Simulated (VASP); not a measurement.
# Ni (P6/mmm) in VASP: notebook, part 2 of 2

VASP 6.6.1. The steps go on from the part before.

## Step 3: Single point, LDA

This run uses another cell than the first one, of 10.19 Å³/atom.

File INCAR:

```
PREC = Accurate
ENCUT = 520
EDIFF = 1E-7
ISMEAR = -1
SIGMA = 0.1
LREAL = F
LASPH = T
NELM = 60
ALGO = Normal
ISIF = 2
LWAVE = F
LCHARG = T
GGA = CA
LELF = T
LVHAR = T
NBANDS = 22
```

File KPOINTS:

```
regular mesh
0
Gamma
  12 12 18
```

File POSCAR:

```
Ni
1.0
    3.8876013078      0.0000000000      0.0000000000
   -1.9438006539      3.3667614924      0.0000000000
    0.0000000000      0.0000000000      2.3362586391
Ni
3
Direct
    1.0000000000      0.0000000000      0.0000000000
    0.3333333333      0.6666666667      0.5000000000
    0.6666666667      0.3333333333      0.5000000000
```

Potentials or basis: VASP PAW LDA potentials, release 64 (Ni).

On the command line:

```console
cat potpaw_LDA.64/Ni/POTCAR > POTCAR
mpirun -np 1 vasp_std > vasp.out
```

OUTCAR:

```text
PREC = Accurate
   ENCUT = 520
   EDIFF = 1E-7
   ISMEAR = -1
   LREAL = F
   LASPH = T
   NELM = 60
   ISIF = 2
   GGA = CA

 ion  position               nearest neighbor table
   1  0.000  0.000  0.000-   2 2.53   3 2.53   2 2.53   3 2.53   3 2.53   3 2.53   2 2.53   2 2.53
                             3 2.53   3 2.53   2 2.53   2 2.53
   2  0.333  0.667  0.500-   3 2.24   3 2.24   3 2.24   1 2.53   1 2.53   1 2.53   1 2.53   1 2.53
                             1 2.53
   3  0.667  0.333  0.500-   2 2.24   2 2.24   2 2.24   1 2.53   1 2.53   1 2.53   1 2.53   1 2.53
                             1 2.53

  LATTYP: Found a hexagonal cell.
 ALAT       =     3.8876013078
 C/A-ratio  =     0.6009511918

  Lattice vectors:

 A1 = (   3.8876013078,   0.0000000000,   0.0000000000)
 A2 = (  -1.9438006539,   3.3667614924,   0.0000000000)
 A3 = (   0.0000000000,   0.0000000000,   2.3362586391)

Analysis of symmetry for initial positions (statically):
=====================================================================
 Subroutine PRICEL returns:
 Original cell was already a primitive cell.

 Routine SETGRP: Setting up the symmetry group for a
 hexagonal supercell.

 Subroutine GETGRP returns: Found 24 space group operations
 (whereof 24 operations were pure point group operations)
 out of a pool of 24 trial point group operations.

The static configuration has the point symmetry D_6h.

Analysis of symmetry for dynamics (positions and initial velocities):
=====================================================================
 Subroutine PRICEL returns:
 Original cell was already a primitive cell.

 Routine SETGRP: Setting up the symmetry group for a
 hexagonal supercell.

 Subroutine GETGRP returns: Found 24 space group operations
 (whereof 24 operations were pure point group operations)
 out of a pool of 24 trial point group operations.

[... 112 lines left out ...]
   PSTRESS=    0.0 pullay stress
   NELECT =      30.0000    total number of electrons
   NUPDOWN=      -1.0000    fix difference up-down
   EMIN   =  10.00;   EMAX   =-10.00  energy-range for DOS
   EFERMI =   0.00;   METHOD = LEGACY
   ISMEAR =    -1;   SIGMA  =   0.10  broadening in eV -4-tet -1-fermi 0-gaus
   EFERMI_NEDOS =   21; number of points for ismear=-14 and -15
   IALGO  =     38    algorithm
   IMIX   =      4    mixing-type and parameters
     AMIX     =   0.40;   BMIX     =  1.00
     AMIX_MAG =   1.60;   BMIX_MAG =  1.00
  volume/ion in A,a.u.               =      10.19        68.78
  Fermi-wavevector in a.u.,A,eV,Ry     =   1.626710  3.074037 36.003558  2.646187
  Thomas-Fermi vector in A             =   2.719625
   LORBIT       =      0    0 simple, 1 ext, 2 COOP (PROOUT), +10 PAW based schemes
   GGA     = CA    functional components
   LHFCALC =     F    Hartree Fock is set to
   AEXX    =    0.0000 exact exchange contribution
   IVDW    =     0    specifies the selected vdW correction
   LEPSILON=     F    determine dielectric tensor
   LRPA    =     F    only Hartree local field effects (RPA)
 non-spin polarized calculation
  energy-cutoff  :      520.00
  volume of cell :       30.58
 maximum number of plane-waves:       855
 NGX is ok and might be reduce to    30
   NGX = 15   NGY = 15   NGZ =  9

 number of electron      30.0000023 magnetization

 Free energy of the ion-electron system (eV)
  ---------------------------------------------------
  ext. energy  EPLUGINS =         0.00000000
  ---------------------------------------------------
  free energy    TOTEN  =       -19.40355757 eV

  energy without entropy =      -19.16102112  energy(sigma->0) =      -19.28228934

 E-fermi :   9.8884     XC(G=0): -13.9928

 val. band max:        9.8867876737   @ k =   0.2500  -0.0000   0.0556
 cond. band min:       9.8886913276   @ k =   0.3333   0.0833   0.2222
 fundamental gap:      0.0019036539
 Fermi energy:         9.8884050009

 k-point     1 :       0.0000    0.0000    0.0000
  band No.  band energies     occupation
      1       0.5801      2.00000
      2       5.6183      2.00000
      3       6.8847      2.00000
      4       6.8847      2.00000
      5       6.8976      2.00000
      6       6.8976      2.00000
[... 589 lines left out ...]
     21      23.4501      0.00000
     22      26.5629      0.00000

 [... further k-points ...]
[... 5 lines left out ...]
  --------------------------------------------------------------------------------------
  -------------------------------------------------------------------------------------
  Total       -0.0043213     -0.0043213     -0.0372505      0.0000000      0.0000000     -0.0000000
  in kB       -0.2264161     -0.2264161     -1.9517677      0.0000000      0.0000000     -0.0000000
  external PRESSURE =      -0.8015333 kB  Pullay stress =       0.0000000 kB

 VOLUME and BASIS-vectors are now :
 -----------------------------------------------------------------------------
  energy-cutoff  :      520.00
  volume of cell :       30.58
      direct lattice vectors                 reciprocal lattice vectors
     3.887601308  0.000000000  0.000000000     0.257228023  0.148510669  0.000000000
    -1.943800654  3.366761492  0.000000000     0.000000000  0.297021337  0.000000000
     0.000000000  0.000000000  2.336258639     0.000000000  0.000000000  0.428034800

 POSITION                                       TOTAL-FORCE (eV/Angst)
 -----------------------------------------------------------------------------------
      0.00000      0.00000      0.00000         0.000000      0.000000      0.000000
     -0.00000      2.24451      1.16813         0.000000     -0.000000     -0.000000
      1.94380      1.12225      1.16813        -0.000000      0.000000      0.000000
 -----------------------------------------------------------------------------------
    total drift:                               -0.000000      0.000000      0.000000

  FREE ENERGIE OF THE ION-ELECTRON SYSTEM (eV)
  ---------------------------------------------------
  free  energy   TOTEN  =       -19.4035575718 eV

  energy  without entropy=      -19.1610211168  energy(sigma->0) =      -19.28228934
```

OSZICAR:

```text
N       E                     dE             d eps       ncg     rms          rms(c)
DAV:   1     0.167375995542E+03    0.16738E+03   -0.13735E+04  8800   0.199E+03
DAV:   2    -0.148492231587E+02   -0.18223E+03   -0.17256E+03  8378   0.323E+02
DAV:   3    -0.225376996571E+02   -0.76885E+01   -0.73686E+01  9038   0.926E+01
DAV:   4    -0.226429106965E+02   -0.10521E+00   -0.10515E+00 10724   0.987E+00
DAV:   5    -0.226457015683E+02   -0.27909E-02   -0.27908E-02  9782   0.141E+00    0.184E+01
DAV:   6    -0.204625736455E+02    0.21831E+01   -0.22345E+01  9206   0.841E+01    0.112E+01
DAV:   7    -0.220788243888E+02   -0.16163E+01   -0.20104E+01  9778   0.956E+01    0.214E+01
DAV:   8    -0.194502521275E+02    0.26286E+01   -0.75486E+00  9844   0.539E+01    0.290E+00
DAV:   9    -0.194128556022E+02    0.37397E-01   -0.28976E-01  9232   0.662E+00    0.117E+00
DAV:  10    -0.194037293848E+02    0.91262E-02   -0.16900E-02 11238   0.193E+00    0.219E-01
DAV:  11    -0.194035517146E+02    0.17767E-03   -0.16193E-03 10522   0.713E-01    0.938E-02
DAV:  12    -0.194035640546E+02   -0.12340E-04   -0.25869E-04 11164   0.306E-01    0.470E-02
DAV:  13    -0.194035580946E+02    0.59599E-05   -0.42973E-05 10518   0.132E-01    0.999E-03
DAV:  14    -0.194035575750E+02    0.51968E-06   -0.36099E-06  9940   0.213E-02    0.338E-03
DAV:  15    -0.194035575718E+02    0.31664E-08   -0.28547E-07  8190   0.787E-03
   1 F= -.19403558E+02 E0= -.19282289E+02  d E =-.242536E+00
```

stdout:

```text
POSCAR found type information on POSCAR Ni
 POSCAR found :  1 types and       3 ions
 scaLAPACK will be used
 LDA part: xc-table for (Slater(with rela. corr.)+CA(PZ))
 , standard interpolation
 POSCAR, INCAR and KPOINTS ok, starting setup
 FFT: planning ... GRIDC
 FFT: planning ... GRID_SOFT
 FFT: planning ... GRID
 WAVECAR not read
 entering main loop
```

Run time: 3.6 min. Hardware: 1 thread of Intel Xeon 8259CL, shared host; peak memory 0.21 GiB.

What came out:

- Free energy: -19.4036 eV
- Pressure: -0.1 GPa
- Band gap on the k mesh: zero (bands 15 and 16 overlap by 0.66 eV)

Stress tensor (GPa, compression positive):
```
-0.02  0.00  0.00
 0.00 -0.02  0.00
 0.00  0.00 -0.20
```

Levels at points of the mesh, in eV from the Fermi level:
| k point | band 13 | band 14 | band 15 | band 16 | band 17 | band 18 |
| --- | --- | --- | --- | --- | --- | --- |
| (0.00, 0.00, 0.00) | -1.09 | -1.09 | 0.10 | 0.10 | 6.65 | 6.65 |
| (0.50, 0.00, 0.00) | -0.24 | -0.22 | -0.21 | -0.14 | 0.12 | 0.12 |
| (0.00, 0.00, 0.50) | -0.15 | -0.15 | 0.47 | 1.51 | 2.31 | 10.34 |
| (0.50, 0.00, 0.50) | -0.26 | 0.03 | 0.27 | 2.04 | 2.31 | 5.73 |

Caveat: the run has no spin polarisation. Spin polarisation is off, so any magnetic state and its effect on volume and gap are missing.

## Step 4: Relaxation of cell and atoms, LDA

This run uses another cell than the first one, of 10.94 Å³/atom.

File INCAR:

```
ALGO     = Normal         # electronic algorithm
EDIFF    = 1E-6           # SCF threshold, eV
EDIFFG   = -0.01          # ionic threshold
ENCUT    = 600            # plane-wave cutoff, eV
GGA      = CA             # functional
IBRION   = 2              # ionic algorithm
ISIF     = 3              # what is computed and relaxed
ISMEAR   = -1             # smearing method
LASPH    = T              # aspherical terms in the spheres
LCHARG   = F              # write CHGCAR
LREAL    = F              # projectors in reciprocal space
LWAVE    = F              # write WAVECAR
NELM     = 100            # most SCF steps
NSW      = 80             # ionic steps
PREC     = Accurate       # precision mode
SIGMA    = 0.1            # smearing width, eV
```

File KPOINTS:

```
k-points
0
Gamma
  9 9 13
```

File POSCAR:

```
Ni
1.0
    3.9540713024      0.0000000000      0.0000000000
   -1.9770356512      3.4243261962      0.0000000000
    0.0000000000      0.0000000000      2.4238457083
Ni
3
Direct
    0.0000000000      0.0000000000      0.0000000000
    0.3333333333      0.6666666667      0.5000000000
    0.6666666667      0.3333333333      0.5000000000
```

On the command line:

```console
cat potpaw_LDA.64/Ni/POTCAR > POTCAR
mpirun -np 1 vasp_std > vasp.out
```

It took 6.9 min on 1 thread of Intel Xeon 8259CL, shared host; peak memory 0.18 GiB.

It converged, with:

| Quantity | Value |
| --- | --- |
| Free energy | -19.4025 eV |
| Relaxed volume | 10.18 Å³/atom |
| Relaxed cell | a = 3.886 Å, b = 3.886 Å, c = 2.335 Å, α = 90.00°, β = 90.00°, γ = 120.00° |
| Space group after relaxing (to 0.1 Å) | P6/mmm (No. 191) |
| Energy gained by relaxing | 39.1 meV/atom |
| Ionic steps | 9 |
| Pressure after relaxing | 0.0 GPa |
| Band gap on the k mesh | zero (bands 15 and 16 overlap by 0.61 eV) |

Stress tensor (GPa, compression positive):
```
 0.05  0.00  0.00
 0.00  0.05  0.00
 0.00  0.00 -0.03
```

Step by step:
| step | energy change (eV) | largest force (eV/Å) | pressure (GPa) | volume (Å³) |
| --- | --- | --- | --- | --- |
| 1 | 0.0000 | 0.0000 | -14.43 | 32.82 |
| 2 | 0.0218 | 0.0000 | 21.80 | 28.36 |
| 3 | -0.1143 | 0.0000 | 0.17 | 30.55 |
| 4 | -0.1144 | 0.0000 | 0.45 | 30.51 |
| 5 | -0.1174 | 0.0000 | 0.18 | 30.53 |
| 6 | -0.1174 | 0.0000 | 0.20 | 30.53 |
| 7 | -0.1174 | 0.0000 | 0.24 | 30.53 |
| 8 | -0.1174 | 0.0000 | -0.17 | 30.59 |
| 9 | -0.1174 | 0.0000 | 0.03 | 30.55 |

Final structure:
```
CELL_PARAMETERS angstrom
3.88641 0.00000 0.00000
-1.94320 3.36573 0.00000
0.00000 0.00000 2.33540
ATOMIC_POSITIONS crystal
Ni 0.00000 0.00000 0.00000
Ni 0.33333 0.66667 0.50000
Ni 0.66667 0.33333 0.50000
```

Levels at points of the mesh, in eV from the Fermi level:
```csv
k point,band 12,band 13,band 14,band 15,band 16,band 17,band 18,band 19
"(0.00, 0.00, 0.00)",-1.14,-1.09,-1.09,0.10,0.10,6.66,6.66,6.68
```

Caveat: the run has no spin polarisation. Spin polarisation is off, so any magnetic state and its effect on volume and gap are missing.

## Step 5: The runs side by side

| task | cell | k mesh | cutoff (eV) | gap on the mesh (eV) | pressure (GPa) |
| --- | --- | --- | --- | --- | --- |
| single point | a = 4.037, b = 4.037, c = 2.426 Å, angles 90.0, 90.0, 120.0°, 3 atoms | 11 × 11 × 15 | 520 | none | -20.9 |
| single point | a = 3.888, b = 3.888, c = 2.336 Å, angles 90.0, 90.0, 120.0°, 3 atoms | 12 × 12 × 18 | 520 | none | -0.1 |
| relaxation of cell and atoms | relaxed from a = 3.954, b = 3.954, c = 2.424 Å, angles 90.0, 90.0, 120.0°, 3 atoms | 9 × 9 × 13 | 600 | none | 0.0 |

Alike in all rows: level LDA; potentials or basis VASP PAW LDA potentials, release 64 (Ni); no spin polarisation; smearing fermi-dirac 0.1 eV.

Caveats: the run has no spin polarisation; the cell stands under tension (at least some runs).

Total energies depend on the potentials used, so only differences within one code and one set of settings carry meaning.
